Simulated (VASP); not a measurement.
GaN, 72 atoms in the cell. The cell holds a slab with vacuum, 72 atoms: a = 9.567 Å, b = 10.370 Å, c = 21.944 Å, α = 90.00°, β = 90.00°, γ = 90.00°. 

| Item | Value |
| --- | --- |
| Program | VASP 6.6.1 |
| Task | single point |
| Functional | PBE |
| Potentials or basis | VASP PAW PBE potentials, release 64 (Ga_d, N) |
| Cutoff | 520 eV |
| k mesh | 1 × 1 × 1 |
| Occupations | gaussian, width 0.03 eV |
| Spin | no spin polarisation |
| Dipole correction | no |
| Further INCAR settings | LREAL = Auto; ALGO = Normal; EDIFF = 1e-06; NBANDS = 366; NELMDL = -8 |

Potentials or basis: VASP PAW PBE potentials, release 64 (Ga_d, N).

The run is started by

```console
$ cat potpaw_PBE.64/Ga_d/POTCAR potpaw_PBE.64/N/POTCAR > POTCAR
$ mpirun -np 1 vasp_gam > vasp.out
```

Hardware: 1 thread of AMD EPYC 7R13, on a shared host.

Question: Estimate the wall time of this run.

Answer: Wall time 80 min on 1 thread of AMD EPYC 7R13 (shared host), peak memory 1.7 GiB. Counts: scf iterations 34, k points 1.
